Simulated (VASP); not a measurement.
A run of VASP 6.6.1:

File INCAR:

```
ALGO     = Normal         # electronic algorithm
EDIFF    = 1E-6           # SCF threshold, eV
ENCUT    = 520            # plane-wave cutoff, eV
GGA      = PE             # functional
ISIF     = 2              # what is computed and relaxed
ISMEAR   = -1             # smearing method
LASPH    = True           # aspherical terms in the spheres
LCHARG   = False          # write CHGCAR
LREAL    = Auto         
LWAVE    = False          # write WAVECAR
NBANDS   = 56             # bands
NELM     = 100            # most SCF steps
PREC     = Accurate       # precision mode
SIGMA    = 0.05           # smearing width, eV
```

KPOINTS

```
k-points
0
Gamma
  1 1 1
```

Contents of POSCAR:

```
HF
1.0
    6.9795320000      0.0000000000      0.0000000000
    0.0000000000      6.9795320000      0.0000000000
    0.0000000000      0.0000000000      6.9795320000
F H
10 10
Direct
    0.5338668060      0.1696862443      0.2002821448
    0.6143223858      0.4656606871      0.6166561763
    0.1915088958      0.4741964835      0.3809362874
    0.7306891460      0.5908303776      0.3101613987
    0.9409643029      0.2227485335      0.4302767605
    0.9855864519      0.8368287579      0.8846452395
    0.1954580843      0.0532436848      0.0806718364
    0.4218841922      0.5926125040      1.1220431603
    0.7867912207      0.9564315093      0.6153303337
    0.3906552538      0.6615502346      0.7907145047
    0.4200086793      0.1154103587      0.1498820700
    0.6647812268      0.5128437847      0.4931884354
    0.2638034174      0.5042074570      0.2677633294
    0.6238003592      0.5890896742      0.2221839503
    1.0452312997      0.3101427171      0.4030652331
    0.9090622827      0.8849581778      0.7776123565
    0.1223379604     -0.0280417537     -0.0059210349
    0.4071619565      0.6208044974      0.9797874008
    0.8451891380      1.0587892220      0.5422899539
    0.4818240405      0.5841917483      0.7117397632
```

Potentials or basis: VASP PAW PBE potentials, release 64 (F, H).

Run with:

```console
$ cat potpaw_PBE.64/F/POTCAR potpaw_PBE.64/H/POTCAR > POTCAR
$ mpirun -np 1 vasp_gam > vasp.out
```

Hardware: 1 thread of Intel(R) Xeon(R) 6975P-C (Granite Rapids) (shared host).

Task: How long does it take, and how much memory?

Result: Run time: 20 s on 1 thread of Intel(R) Xeon(R) 6975P-C (Granite Rapids) (shared host), peak memory 0.34 GiB. Counts: scf iterations 16, k points 1.
